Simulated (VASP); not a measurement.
# LiBr (Fm-3m) in VASP: single point with PBEsol

Aim: the single point of LiBr with PBEsol.

Everything below comes from runs of VASP 6.6.1. Logs are shortened: lines on timing, memory, paths and dates and some standing lists are left out, and cuts for length are marked.

## 1. The cell of the first run

The structure is cubic, space group Fm-3m (No. 225). Conventional cell: a = 5.664 Å, b = 5.664 Å, c = 5.664 Å, α = 90.00°, β = 90.00°, γ = 90.00°. Li (site symmetry m-3m) has 6 Br at 2.83 Å within 3.7 Å. Br (site symmetry m-3m) has 6 Li at 2.83 Å within 3.7 Å.

## 2. Single point, PBEsol

Input file INCAR:

```
PREC     = Accurate       # precision mode
ENCUT    = 750            # plane-wave cutoff, eV
EDIFF    = 1E-6           # SCF threshold, eV
ISMEAR   = 0              # smearing method
SIGMA    = 0.1            # smearing width, eV
LREAL    = F              # projectors in reciprocal space
LASPH    = T              # aspherical terms in the spheres
NELM     = 120            # most SCF steps
ALGO     = Normal         # electronic algorithm
ISIF     = 2              # what is computed and relaxed
LWAVE    = F              # write WAVECAR
LCHARG   = F              # write CHGCAR
GGA      = PS             # functional
NBANDS   = 12             # bands
GGA_COMPAT= F
```

Input file KPOINTS:

```
regular mesh
0
Gamma
  6 6 6
```

Input file POSCAR:

```
LiBr
1.0
    0.0000000000      2.8321030374      2.8321030374
    2.8321030374      0.0000000000      2.8321030374
    2.8321030374      2.8321030374      0.0000000000
Li Br
1 1
Direct
    0.0000000000      0.0000000000      0.0000000000
    0.5000000000      0.5000000000      0.5000000000
```

Potentials or basis: VASP PAW PBE potentials, release 64 (Li_sv, Br).

On the command line:

```console
> cat potpaw_PBE.64/Li_sv/POTCAR potpaw_PBE.64/Br/POTCAR > POTCAR
> mpirun -np 1 vasp_std > vasp.out
```

OUTCAR:

```text
PREC = Accurate
   ENCUT = 750
   EDIFF = 1E-6
   ISMEAR = 0
   LREAL = F
   LASPH = T
   NELM = 120
   ISIF = 2
   GGA = PS

 ion  position               nearest neighbor table
   1  0.000  0.000  0.000-
   2  0.500  0.500  0.500-

  LATTYP: Found a face centered cubic cell.
 ALAT       =     5.6642060748

  Lattice vectors:

 A1 = (   0.0000000000,   2.8321030374,   2.8321030374)
 A2 = (   2.8321030374,   0.0000000000,   2.8321030374)
 A3 = (   2.8321030374,   2.8321030374,   0.0000000000)

Analysis of symmetry for initial positions (statically):
=====================================================================
 Subroutine PRICEL returns:
 Original cell was already a primitive cell.

 Routine SETGRP: Setting up the symmetry group for a
 face centered cubic supercell.

 Subroutine GETGRP returns: Found 48 space group operations
 (whereof 48 operations were pure point group operations)
 out of a pool of 48 trial point group operations.

The static configuration has the point symmetry O_h .

Analysis of symmetry for dynamics (positions and initial velocities):
=====================================================================
 Subroutine PRICEL returns:
 Original cell was already a primitive cell.

 Routine SETGRP: Setting up the symmetry group for a
 face centered cubic supercell.

 Subroutine GETGRP returns: Found 48 space group operations
 (whereof 48 operations were pure point group operations)
 out of a pool of 48 trial point group operations.

The dynamic configuration has the point symmetry O_h .

 Subroutine INISYM returns: Found 48 space group operations
 (whereof 48 operations are pure point group operations),
 and found     1 'primitive' translations

----------------------------------------------------------------------------------------

                                     Primitive cell

  volume of cell :      45.4315

  direct lattice vectors                    reciprocal lattice vectors
     0.000000000  2.832103037  2.832103037    -0.176547249  0.176547249  0.176547249
     2.832103037  0.000000000  2.832103037     0.176547249 -0.176547249  0.176547249
     2.832103037  2.832103037  0.000000000     0.176547249  0.176547249 -0.176547249

  length of vectors
     4.005198526  4.005198526  4.005198526     0.305788805  0.305788805  0.305788805

  position of ions in fractional coordinates (direct lattice)
     0.000000000  0.000000000  0.000000000
     0.500000000  0.500000000  0.500000000

  ion indices of the primitive-cell ions
   primitive index   ion index
                 1           1
                 2           2

----------------------------------------------------------------------------------------

 KPOINTS: regular mesh

Automatic generation of k-mesh.
 Grid dimensions read from file:
 generate k-points for:    6    6    6

 Generating k-lattice:

  Cartesian coordinates                     Fractional coordinates (reciprocal lattice)
    -0.029424541  0.029424541  0.029424541     0.166666667  0.000000000  0.000000000
     0.029424541 -0.029424541  0.029424541     0.000000000  0.166666667  0.000000000
     0.029424541  0.029424541 -0.029424541     0.000000000  0.000000000  0.166666667

  Length of vectors
     0.050964801  0.050964801  0.050964801

  Shift w.r.t. Gamma in fractional coordinates (k-lattice)
     0.000000000  0.000000000  0.000000000

 Subroutine IBZKPT returns following result:
 ===========================================

 Found     16 irreducible k-points:

 Following reciprocal coordinates:
            Coordinates               Weight
  0.000000  0.000000  0.000000      1.000000
  0.166667  0.000000  0.000000      8.000000
  0.333333  0.000000  0.000000      8.000000
  0.500000  0.000000  0.000000      4.000000
  0.166667  0.166667  0.000000      6.000000
  0.333333  0.166667  0.000000     24.000000
[... 8 lines left out ...]
 -0.333333  0.333333  0.166667     24.000000
 -0.333333  0.500000  0.166667     12.000000
   k-points           NKPTS =     16   k-points in BZ     NKDIM =     16   number of bands    NBANDS=     12
   number of dos      NEDOS =    301   number of ions     NIONS =      2
   total plane-waves  NPLWV =  46656
   dimension x,y,z NGX =    36 NGY =   36 NGZ =   36
   dimension x,y,z NGXF=    72 NGYF=   72 NGZF=   72
   ions per type =               1   1
   NGX,Y,Z   is equivalent  to a cutoff of  14.94, 14.94, 14.94 a.u.
   NGXF,Y,Z  is equivalent  to a cutoff of  29.89, 29.89, 29.89 a.u.
 SYSTEM =  unknown system
   PREC   = accura    normal or accurate (medium, high low for compatibility)
   ISTART =      0    job   : 0-new  1-cont  2-samecut
   ICHARG =      2    charge: 1-file 2-atom 10-const
   ISPIN  =      1    spin polarized calculation?
   LNONCOLLINEAR =      F non collinear calculations
   LSORBIT =      F    spin-orbit coupling
   LASPH  =      T    aspherical Exc in radial PAW
   ENCUT  =  750.0 eV  55.12 Ry    7.42 a.u.   8.94  8.94  8.94*2*pi/ulx,y,z
   NELM   =    120;   NELMIN=  2; NELMDL= -5     # of ELM steps
   EDIFF  = 0.1E-05   stopping-criterion for ELM
   LREAL  =      F    real-space projection
   EDIFFG = 0.1E-04   stopping-criterion for IOM
   NSW    =      0    number of steps for IOM
   IBRION =     -1    ionic relax: 0-MD 1-quasi-New 2-CG
   NFREE  =      0    steps in history (QN), initial steepest desc. (CG)
   ISIF   =      2    stress and relaxation
   ISYM   =      2    0-nonsym 1-usesym 2-fastsym
   POTIM  = 0.5000    time-step for ionic-motion
   TEBEG  =    0.0;   TEEND  =   0.0 temperature during run
   PSTRESS=    0.0 pullay stress
   NELECT =      10.0000    total number of electrons
   NUPDOWN=      -1.0000    fix difference up-down
   EMIN   =  10.00;   EMAX   =-10.00  energy-range for DOS
   EFERMI =   0.00;   METHOD = LEGACY
   ISMEAR =     0;   SIGMA  =   0.10  broadening in eV -4-tet -1-fermi 0-gaus
   EFERMI_NEDOS =   21; number of points for ismear=-14 and -15
   IALGO  =     38    algorithm
   IMIX   =      4    mixing-type and parameters
     AMIX     =   0.40;   BMIX     =  1.00
     AMIX_MAG =   1.60;   BMIX_MAG =  1.00
  volume/ion in A,a.u.               =      22.72       153.29
  Fermi-wavevector in a.u.,A,eV,Ry     =   0.988452  1.867904 13.293412  0.977038
  Thomas-Fermi vector in A             =   2.119980
   LORBIT       =      0    0 simple, 1 ext, 2 COOP (PROOUT), +10 PAW based schemes
   GGA     = PS    functional components
   LHFCALC =     F    Hartree Fock is set to
   AEXX    =    0.0000 exact exchange contribution
   IVDW    =     0    specifies the selected vdW correction
   LEPSILON=     F    determine dielectric tensor
   LRPA    =     F    only Hartree local field effects (RPA)
 non-spin polarized calculation
 Gauss-broadening in eV      SIGMA  =   0.10
  energy-cutoff  :      750.00
  volume of cell :       45.43
 maximum number of plane-waves:      2138
   NGX = 17   NGY = 17   NGZ = 17

 number of electron      10.0000000 magnetization

 number of electron       9.9999998 magnetization

 Free energy of the ion-electron system (eV)
  ---------------------------------------------------
  ext. energy  EPLUGINS =         0.00000000
  ---------------------------------------------------
  free energy    TOTEN  =        -6.87527389 eV

  energy without entropy =       -6.87527389  energy(sigma->0) =       -6.87527389

 E-fermi :   0.2776     XC(G=0):  -8.2242

 val. band max:       -0.3412014142   @ k =   0.0000   0.0000   0.0000
 cond. band min:       4.0825141802   @ k =   0.0000   0.0000   0.0000
 fundamental gap:      4.4237155944
 Fermi energy:         0.2775837893

 k-point     1 :       0.0000    0.0000    0.0000
  band No.  band energies     occupation
      1     -44.1661      2.00000
      2     -13.5245      2.00000
      3      -0.3412      2.00000
      4      -0.3412      2.00000
      5      -0.3412      2.00000
      6       4.0825      0.00000
      7       9.9663      0.00000
      8       9.9663      0.00000
      9       9.9663      0.00000
     10      11.4483      0.00000
     11      11.4483      0.00000
     12      11.4483      0.00000

 k-point     2 :       0.1667    0.0000    0.0000
  band No.  band energies     occupation
      1     -44.1659      2.00000
      2     -13.4357      2.00000
      3      -1.1887      2.00000
      4      -0.4032      2.00000
      5      -0.4032      2.00000
      6       4.8692      0.00000
      7       8.9405      0.00000
      8       9.3948      0.00000
      9       9.3948      0.00000
     10      10.9725      0.00000
     11      10.9725      0.00000
     12      11.9178      0.00000

 k-point     3 :       0.3333    0.0000    0.0000
  band No.  band energies     occupation
      1     -44.1656      2.00000
      2     -13.2472      2.00000
      3      -2.4090      2.00000
      4      -0.5178      2.00000
      5      -0.5178      2.00000
      6       5.2385      0.00000
      7       8.1179      0.00000
      8       8.1179      0.00000
      9       9.4866      0.00000
     10      12.4130      0.00000
     11      12.7435      0.00000
     12      12.7435      0.00000

 k-point     4 :       0.5000    0.0000    0.0000
  band No.  band energies     occupation
      1     -44.1654      2.00000
      2     -13.1465      2.00000
      3      -2.9120      2.00000
      4      -0.5708      2.00000
      5      -0.5708      2.00000
      6       5.0754      0.00000
      7       7.6581      0.00000
      8       7.6581      0.00000
      9      10.4841      0.00000
     10      13.1139      0.00000
     11      14.9627      0.00000
     12      14.9627      0.00000

 k-point     5 :       0.1667    0.1667    0.0000
  band No.  band energies     occupation
      1     -44.1659      2.00000
      2     -13.4050      2.00000
      3      -1.1378      2.00000
      4      -0.6188      2.00000
      5      -0.6188      2.00000
      6       5.3377      0.00000
      7       8.5569      0.00000
      8       8.5853      0.00000
      9       9.9959      0.00000
     10       9.9959      0.00000
     11      12.9638      0.00000
     12      13.0034      0.00000
[... 108 lines left out ...]
      1     -44.1652      2.00000
      2     -12.9986      2.00000
      3      -2.8882      2.00000
      4      -1.3332      2.00000
      5      -1.3332      2.00000
      6       5.6883      0.00000
      7       6.7260      0.00000
      8      10.4545      0.00000
      9      11.4503      0.00000
     10      11.4503      0.00000
     11      14.9580      0.00000
     12      16.6133      0.00000

 k-point    14 :       0.5000    0.3333    0.1667
  band No.  band energies     occupation
      1     -44.1654      2.00000
      2     -13.1101      2.00000
      3      -2.3882      2.00000
      4      -1.5563      2.00000
      5      -0.9134      2.00000
      6       6.8842      0.00000
      7       7.4375      0.00000
      8       7.9913      0.00000
      9       9.6356      0.00000
     10      11.5478      0.00000
     11      14.8756      0.00000
     12      15.2661      0.00000

 k-point    15 :      -0.3333    0.3333    0.1667
  band No.  band energies     occupation
      1     -44.1653      2.00000
      2     -13.0389      2.00000
      3      -2.4732      2.00000
      4      -1.8864      2.00000
      5      -1.0677      2.00000
      6       7.0491      0.00000
      7       7.2764      0.00000
      8       8.9892      0.00000
      9       9.2158      0.00000
     10      12.3999      0.00000
     11      13.0491      0.00000
     12      16.0508      0.00000

 k-point    16 :      -0.3333    0.5000    0.1667
  band No.  band energies     occupation
      1     -44.1652      2.00000
      2     -13.0009      2.00000
      3      -2.5732      2.00000
      4      -1.8147      2.00000
      5      -1.3424      2.00000
      6       6.5446      0.00000
      7       7.7535      0.00000
      8       9.0507      0.00000
      9       9.5957      0.00000
     10      12.1278      0.00000
     11      14.3403      0.00000
     12      16.1117      0.00000

------------------------ aborting loop because EDIFF is reached ----------------------------------------

  FORCE on cell =-STRESS in cart. coord.  units (eV):
  Direction    XX          YY          ZZ          XY          YZ          ZX
  --------------------------------------------------------------------------------------
  -------------------------------------------------------------------------------------
  Total       -0.8333477     -0.8333477     -0.8333477     -0.0000000      0.0000000     -0.0000000
  in kB      -29.3886543    -29.3886543    -29.3886543     -0.0000000      0.0000000     -0.0000000
  external PRESSURE =     -29.3886543 kB  Pullay stress =       0.0000000 kB

 VOLUME and BASIS-vectors are now :
 -----------------------------------------------------------------------------
  energy-cutoff  :      750.00
  volume of cell :       45.43
      direct lattice vectors                 reciprocal lattice vectors
     0.000000000  2.832103037  2.832103037    -0.176547249  0.176547249  0.176547249
     2.832103037  0.000000000  2.832103037     0.176547249 -0.176547249  0.176547249
     2.832103037  2.832103037  0.000000000     0.176547249  0.176547249 -0.176547249

 POSITION                                       TOTAL-FORCE (eV/Angst)
 -----------------------------------------------------------------------------------
      0.00000      0.00000      0.00000         0.000000      0.000000     -0.000000
      2.83210      2.83210      2.83210        -0.000000     -0.000000      0.000000
 -----------------------------------------------------------------------------------
    total drift:                                0.000000      0.000000      0.000000

  FREE ENERGIE OF THE ION-ELECTRON SYSTEM (eV)
  ---------------------------------------------------
  free  energy   TOTEN  =        -6.8752738889 eV

  energy  without entropy=       -6.8752738889  energy(sigma->0) =       -6.87527389
```

Run time: 14 s. Hardware: 1 thread of Intel Xeon Platinum 8259CL at 2.50GHz (Skylake/Cascade Lake), shared host; peak memory 0.21 GiB.

Results:

| Property | Result |
| --- | --- |
| Free energy | -6.8753 eV |
| Pressure | -2.9 GPa |
| Band gap on the k mesh | 4.42 eV, direct |

Caveat: the PAW data sets were made with another functional, which shifts forces and pressure a little.
